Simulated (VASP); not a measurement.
# Mn in VASP: notebook

The runs below take Mn through single point, with PBE.

Everything below comes from runs of VASP 6.6.1. Logs are shortened: lines on timing, memory, paths and dates and some standing lists are left out, and cuts for length are marked.

**1. The cell of the first run**

Symmetry: I4/mmm, No. 139, tetragonal system. The conventional cell has a = 2.612 Å, b = 2.612 Å, c = 3.973 Å, α = 90.00°, β = 90.00°, γ = 90.00°. Mn (site symmetry 4/mmm) has 12 Mn at 2.61 to 2.71 Å within 3.4 Å.

**2. Single point, PBE, collinear spin, ferromagnetic start**

Input file INCAR:

```
ALGO = Normal
EDIFF = 1E-6
ENCUT = 500
GGA = PE
GGA_COMPAT = False
ISIF = 2
ISMEAR = 0
ISPIN = 2
LASPH = True
LCHARG = True
LELF = True
LMAXMIX = 4
LORBIT = 11
LREAL = False
LVHAR = True
LWAVE = False
MAGMOM = 4
NBANDS = 16
NELM = 200
PREC = Accurate
SIGMA = 0.1
```

Input file KPOINTS:

```
k-points
0
Gamma
  10 10 10
```

Input file POSCAR:

```
Mn
1.0
   -1.3058206205      1.3058206205      1.9866155791
    1.3058206205     -1.3058206205      1.9866155791
    1.3058206205      1.3058206205     -1.9866155791
Mn
1
Direct
    0.0000000000      0.0000000000      0.0000000000
```

Potentials or basis: VASP PAW PBE potentials, release 64 (Mn_pv).

Run with:

```bash
cat potpaw_PBE.64/Mn_pv/POTCAR > POTCAR
mpirun -np 1 vasp_std > vasp.out
```

OUTCAR:

```text
EDIFF = 1E-6
   ENCUT = 500
   GGA = PE
   ISIF = 2
   ISMEAR = 0
   ISPIN = 2
   LASPH = True
   LORBIT = 11
   LREAL = False
   NELM = 200
   PREC = Accurate

 ion  position               nearest neighbor table
   1  0.000  0.000  0.000-

  LATTYP: Found a body centered tetragonal cell.
 ALAT       =     2.6116412410
 C/A-ratio  =     1.5213541186

  Lattice vectors:

 A1 = (  -1.3058206205,   1.3058206205,   1.9866155791)
 A2 = (   1.3058206205,  -1.3058206205,   1.9866155791)
 A3 = (   1.3058206205,   1.3058206205,  -1.9866155791)

Analysis of symmetry for initial positions (statically):
=====================================================================
 Subroutine PRICEL returns:
 Original cell was already a primitive cell.

 Routine SETGRP: Setting up the symmetry group for a
 body centered tetragonal supercell.

 Subroutine GETGRP returns: Found 16 space group operations
 (whereof 16 operations were pure point group operations)
 out of a pool of 16 trial point group operations.

The static configuration has the point symmetry D_4h.

Analysis of symmetry for dynamics (positions and initial velocities):
=====================================================================
 Subroutine PRICEL returns:
 Original cell was already a primitive cell.

 Routine SETGRP: Setting up the symmetry group for a
 body centered tetragonal supercell.

 Subroutine GETGRP returns: Found 16 space group operations
 (whereof 16 operations were pure point group operations)
 out of a pool of 16 trial point group operations.

The dynamic configuration has the point symmetry D_4h.

Analysis of structural, dynamic, and magnetic symmetry:
=====================================================================
 Subroutine PRICEL returns:
 Original cell was already a primitive cell.

 Routine SETGRP: Setting up the symmetry group for a
 body centered tetragonal supercell.

 Subroutine GETGRP returns: Found 16 space group operations
 (whereof 16 operations were pure point group operations)
 out of a pool of 16 trial point group operations.

The overall configuration has the point symmetry D_4h.

 Subroutine INISYM returns: Found 16 space group operations
 (whereof 16 operations are pure point group operations),
 and found     1 'primitive' translations

----------------------------------------------------------------------------------------
[... 98 lines left out ...]
   ISYM   =      2    0-nonsym 1-usesym 2-fastsym
   POTIM  = 0.5000    time-step for ionic-motion
   TEBEG  =    0.0;   TEEND  =   0.0 temperature during run
   PSTRESS=    0.0 pullay stress
   NELECT =      13.0000    total number of electrons
   NUPDOWN=      -1.0000    fix difference up-down
   EMIN   =  10.00;   EMAX   =-10.00  energy-range for DOS
   EFERMI =   0.00;   METHOD = LEGACY
   ISMEAR =     0;   SIGMA  =   0.10  broadening in eV -4-tet -1-fermi 0-gaus
   EFERMI_NEDOS =   21; number of points for ismear=-14 and -15
   IALGO  =     38    algorithm
   IMIX   =      4    mixing-type and parameters
     AMIX     =   0.40;   BMIX     =  1.00
     AMIX_MAG =   1.60;   BMIX_MAG =  1.00
  volume/ion in A,a.u.               =      13.55        91.44
  Fermi-wavevector in a.u.,A,eV,Ry     =   1.614640  3.051227 35.471228  2.607062
  Thomas-Fermi vector in A             =   2.709516
   LORBIT       =     11    0 simple, 1 ext, 2 COOP (PROOUT), +10 PAW based schemes
   GGA     = PE    functional components
   LHFCALC =     F    Hartree Fock is set to
   AEXX    =    0.0000 exact exchange contribution
   IVDW    =     0    specifies the selected vdW correction
   LEPSILON=     F    determine dielectric tensor
   LRPA    =     F    only Hartree local field effects (RPA)
 spin polarized calculation
 Gauss-broadening in eV      SIGMA  =   0.10
  energy-cutoff  :      500.00
  volume of cell :       13.55
 maximum number of plane-waves:       355
   NGX =  9   NGY =  9   NGZ =  9

 number of electron      12.9999998 magnetization       1.5309549

 Free energy of the ion-electron system (eV)
  ---------------------------------------------------
  ext. energy  EPLUGINS =         0.00000000
  ---------------------------------------------------
  free energy    TOTEN  =        -8.54036089 eV

  energy without entropy =       -8.53028339  energy(sigma->0) =       -8.53532214

 E-fermi :   7.5632     XC(G=0): -12.6522

 val. band max:        7.5583484355   @ k =  -0.3000   0.3000   0.2000
 cond. band min:       7.5659159495   @ k =  -0.3000  -0.3000   0.3000
 fundamental gap:      0.0075675140
 Fermi energy:         7.5632035347

 spin component 1

 k-point     1 :       0.0000    0.0000    0.0000
  band No.  band energies     occupation
      1     -40.8990      1.00000
      2     -40.8381      1.00000
      3     -40.8381      1.00000
      4       0.1834      1.00000
      5       6.0555      1.00000
      6       6.3891      1.00000
[... 435 lines left out ...]
      5       4.8430      1.00000
      6       6.3554      1.00000
[... 8 lines left out ...]
     15      37.7066      0.00000
     16      38.8092      0.00000

 [... further k-points ...]

 spin component 2

 k-point     1 :       0.0000    0.0000    0.0000
  band No.  band energies     occupation
      1     -39.2274      1.00000
      2     -39.1698      1.00000
      3     -39.1698      1.00000
      4       0.4176      1.00000
      5       7.0186      1.00000
      6       7.6748      0.05727
[... 435 lines left out ...]
      5       5.9536      1.00000
      6       7.3046      0.99987
[... 8 lines left out ...]
     15      38.3820      0.00000
     16      40.6226      0.00000

 [... further k-points ...]
[... 5 lines left out ...]
  --------------------------------------------------------------------------------------
  -------------------------------------------------------------------------------------
  Total       -2.4829474     -2.4829474     -2.1895858      0.0000000      0.0000000      0.0000000
  in kB     -293.5872812   -293.5872812   -258.8997797      0.0000000      0.0000000      0.0000000
  external PRESSURE =    -282.0247807 kB  Pullay stress =       0.0000000 kB

 VOLUME and BASIS-vectors are now :
 -----------------------------------------------------------------------------
  energy-cutoff  :      500.00
  volume of cell :       13.55
      direct lattice vectors                 reciprocal lattice vectors
    -1.305820621  1.305820621  1.986615579     0.000000000  0.382900984  0.251684324
     1.305820621 -1.305820621  1.986615579     0.382900984  0.000000000  0.251684324
     1.305820621  1.305820621 -1.986615579     0.382900984  0.382900984  0.000000000

 POSITION                                       TOTAL-FORCE (eV/Angst)
 -----------------------------------------------------------------------------------
      0.00000      0.00000      0.00000         0.000000     -0.000000      0.000000
 -----------------------------------------------------------------------------------
    total drift:                                0.000000      0.000000      0.000000

  FREE ENERGIE OF THE ION-ELECTRON SYSTEM (eV)
  ---------------------------------------------------
  free  energy   TOTEN  =        -8.5403608908 eV

  energy  without entropy=       -8.5302833894  energy(sigma->0) =       -8.53532214

 total charge

# of ion       s       p       d       tot
------------------------------------------
    1        0.348   6.275   4.990  11.613

 magnetization (x)

# of ion       s       p       d       tot
------------------------------------------
    1       -0.004  -0.009   1.532   1.519
```

stdout:

```text
POSCAR found type information on POSCAR Mn
 POSCAR found :  1 types and       1 ions
 scaLAPACK will be used
 LDA part: xc-table for (Slater+PW92), standard interpolation
 POSCAR, INCAR and KPOINTS ok, starting setup
 FFT: planning ... GRIDC
 FFT: planning ... GRID_SOFT
 FFT: planning ... GRID
 WAVECAR not read
 entering main loop
```

Run time: 26 s. Hardware: 1 thread of Intel Xeon 6975P-C (Granite Rapids), shared host; peak memory 0.14 GiB.

Results:

* Free energy: -8.5404 eV
* Pressure: -28.2 GPa
* Net moment: 1.53 μB per cell
* Site moments: Mn +1.52 μB
* Valence electrons inside the program's atomic spheres: Mn 11.61

Levels at points of the mesh, in eV from the Fermi level:
Spin up:
```
           k point  band 5  band 6  band 7  band 8  band 9  band 10
(0.00, 0.00, 0.00)   -1.51   -1.17   -1.17   -0.65   -0.24    19.87
(0.50, 0.00, 0.00)   -1.70   -1.36    0.28    0.44    0.70     6.43
(0.50, 0.50, 0.00)   -3.27    0.35    0.66    1.21    3.20     9.84
(0.50, 0.50, 0.50)   -3.09    0.32    0.81    0.81    1.72     8.24
```
Spin down:
```csv
k point,band 4,band 5,band 6,band 7,band 8,band 9
"(0.00, 0.00, 0.00)",-7.15,-0.54,0.11,0.11,1.10,1.88
"(0.50, 0.00, 0.00)",-3.09,-0.36,0.33,0.44,2.14,2.20
"(0.50, 0.50, 0.00)",-2.72,-2.24,2.09,2.27,2.33,3.43
"(0.50, 0.50, 0.50)",-2.90,-2.29,1.94,2.25,2.25,2.50
```

Caveat: the cell stands under tension.

**3. Single point, PBE**

This run uses another cell than the first one, of 10.74 Å³/atom.

Input file INCAR:

```
SYSTEM = Mn
PREC     = Accurate       ! precision mode
ENCUT    = 500            ! plane-wave cutoff, eV
EDIFF    = 1E-6           ! SCF threshold, eV
ISMEAR   = 0              ! smearing method
SIGMA    = 0.1            ! smearing width, eV
LREAL    = .False.        ! projectors in reciprocal space
LASPH    = .True.         ! aspherical terms in the spheres
NELM     = 120            ! most SCF steps
ALGO     = Normal         ! electronic algorithm
ISIF     = 2              ! what is computed and relaxed
LWAVE    = .False.        ! write WAVECAR
LCHARG   = .False.        ! write CHGCAR
GGA      = PE             ! functional
NBANDS   = 12             ! bands
GGA_COMPAT= .False.
```

Input file KPOINTS:

```
Automatic mesh
0
Gamma
  26 26 26
  0 0 0
```

Input file POSCAR:

```
Mn
1.0
    0.0000000000      1.7513235073      1.7513235073
    1.7513235073      0.0000000000      1.7513235073
    1.7513235073      1.7513235073      0.0000000000
Mn
1
Direct
    0.0000000000      0.0000000000      0.0000000000
```

Potentials or basis: VASP PAW PBE potentials, release 64 (Mn_pv).

Run with:

```bash
cat potpaw_PBE.64/Mn_pv/POTCAR > POTCAR
mpirun -np 1 vasp_std > vasp.out
```

OUTCAR:

```text
SYSTEM = Mn
   PREC = Accurate
   ENCUT = 500
   EDIFF = 1E-6
   ISMEAR = 0
   LREAL = .False.
   LASPH = .True.
   NELM = 120
   ISIF = 2
   GGA = PE

 ion  position               nearest neighbor table
   1  0.000  0.000  0.000-

  LATTYP: Found a face centered cubic cell.
 ALAT       =     3.5026470146

  Lattice vectors:

 A1 = (   0.0000000000,   1.7513235073,   1.7513235073)
 A2 = (   1.7513235073,   0.0000000000,   1.7513235073)
 A3 = (   1.7513235073,   1.7513235073,   0.0000000000)

Analysis of symmetry for initial positions (statically):
=====================================================================
 Subroutine PRICEL returns:
 Original cell was already a primitive cell.

 Routine SETGRP: Setting up the symmetry group for a
 face centered cubic supercell.

 Subroutine GETGRP returns: Found 48 space group operations
 (whereof 48 operations were pure point group operations)
 out of a pool of 48 trial point group operations.

The static configuration has the point symmetry O_h .

Analysis of symmetry for dynamics (positions and initial velocities):
=====================================================================
 Subroutine PRICEL returns:
[... 160 lines left out ...]
 Fermi energy:        10.5046710714

 k-point     1 :       0.0000    0.0000    0.0000
  band No.  band energies     occupation
      1     -37.1572      2.00000
      2     -37.1572      2.00000
      3     -37.1572      2.00000
      4       2.1940      2.00000
      5       9.3520      2.00000
      6       9.3520      2.00000
      7       9.3520      2.00000
      8      11.0392      0.00000
      9      11.0392      0.00000
     10      31.9012      0.00000
     11      37.7161      0.00000
     12      37.7161      0.00000
[... 331 lines left out ...]
 k-point    24 :       0.3846    0.0385    0.0000
  band No.  band energies     occupation
      1     -37.7999      2.00000
      2     -37.2493      2.00000
      3     -37.2427      2.00000
      4       5.7924      2.00000
      5       9.3207      2.00000
      6       9.4288      2.00000
      7       9.5181      2.00000
      8      11.8516      0.00000
      9      11.9387      0.00000
     10      22.1781      0.00000
     11      31.2739      0.00000
     12      36.0572      0.00000

 [... further k-points ...]
[... 5 lines left out ...]
  --------------------------------------------------------------------------------------
  -------------------------------------------------------------------------------------
  Total       -0.0197517     -0.0197517     -0.0197517      0.0000000      0.0000000      0.0000000
  in kB       -2.9456875     -2.9456875     -2.9456875      0.0000000      0.0000000      0.0000000
  external PRESSURE =      -2.9456875 kB  Pullay stress =       0.0000000 kB

 VOLUME and BASIS-vectors are now :
 -----------------------------------------------------------------------------
  energy-cutoff  :      500.00
  volume of cell :       10.74
      direct lattice vectors                 reciprocal lattice vectors
     0.000000000  1.751323507  1.751323507    -0.285498366  0.285498366  0.285498366
     1.751323507  0.000000000  1.751323507     0.285498366 -0.285498366  0.285498366
     1.751323507  1.751323507  0.000000000     0.285498366  0.285498366 -0.285498366

 POSITION                                       TOTAL-FORCE (eV/Angst)
 -----------------------------------------------------------------------------------
      0.00000      0.00000      0.00000         0.000000      0.000000      0.000000
 -----------------------------------------------------------------------------------
    total drift:                                0.000000     -0.000000     -0.000000

  FREE ENERGIE OF THE ION-ELECTRON SYSTEM (eV)
  ---------------------------------------------------
  free  energy   TOTEN  =        -8.9188292250 eV

  energy  without entropy=       -8.9110671993  energy(sigma->0) =       -8.91494821
```

OSZICAR:

```text
N       E                     dE             d eps       ncg     rms          rms(c)
DAV:   1     0.760919374727E+02    0.76092E+02   -0.76449E+03 12496   0.136E+03
DAV:   2    -0.928389371301E+01   -0.85376E+02   -0.81995E+02 12512   0.310E+02
DAV:   3    -0.106043582782E+02   -0.13205E+01   -0.13169E+01 13380   0.452E+01
DAV:   4    -0.106123013234E+02   -0.79430E-02   -0.79427E-02 13280   0.340E+00
DAV:   5    -0.106124020563E+02   -0.10073E-03   -0.10074E-03 13384   0.382E-01    0.132E+01
DAV:   6    -0.898194997959E+01    0.16305E+01   -0.45673E+00 12612   0.432E+01    0.194E+00
DAV:   7    -0.893087411559E+01    0.51076E-01   -0.17024E-01 13172   0.772E+00    0.817E-01
DAV:   8    -0.891930785765E+01    0.11566E-01   -0.37601E-03 13368   0.101E+00    0.228E-01
DAV:   9    -0.891884018884E+01    0.46767E-03   -0.11194E-03 12840   0.607E-01    0.310E-02
DAV:  10    -0.891883149818E+01    0.86907E-05   -0.11891E-05 13408   0.498E-02    0.425E-03
DAV:  11    -0.891882886110E+01    0.26371E-05   -0.31842E-07  7824   0.845E-03    0.538E-04
DAV:  12    -0.891882922498E+01   -0.36388E-06   -0.14674E-08  6436   0.178E-03
   1 F= -.89188292E+01 E0= -.89149482E+01  d E =-.776203E-02
```

stdout:

```text
POSCAR found type information on POSCAR Mn
 POSCAR found :  1 types and       1 ions
 scaLAPACK will be used
 LDA part: xc-table for (Slater+PW92), standard interpolation
 POSCAR, INCAR and KPOINTS ok, starting setup
 FFT: planning ... GRIDC
 FFT: planning ... GRID_SOFT
 FFT: planning ... GRID
 WAVECAR not read
 entering main loop
```

Wall time 19 s (1 thread of Intel Xeon 6975P-C (Granite Rapids), shared host); peak memory 0.17 GiB.

What came out:

```
Free energy            : -8.9188 eV
Pressure               : -0.3 GPa
Band gap on the k mesh : zero (an odd number of electrons rules out a gap without spin polarisation)
```

Levels at points of the mesh, in eV from the Fermi level:
| k point | band 3 | band 4 | band 5 | band 6 | band 7 | band 8 | band 9 | band 10 | band 11 | band 12 |
| --- | --- | --- | --- | --- | --- | --- | --- | --- | --- | --- |
| (0.00, 0.00, 0.00) | -47.66 | -8.31 | -1.15 | -1.15 | -1.15 | 0.53 | 0.53 | 21.40 | 27.21 | 27.21 |
| (0.50, 0.00, 0.00) | -47.76 | -4.54 | -1.27 | -1.27 | 0.49 | 1.70 | 1.70 | 9.04 | 20.22 | 26.20 |
| (0.50, 0.50, 0.00) | -47.93 | -4.73 | -3.92 | 1.67 | 2.01 | 2.01 | 3.53 | 12.27 | 15.90 | 15.90 |

Caveat: the run has no spin polarisation.

[end of part 1 of 2]
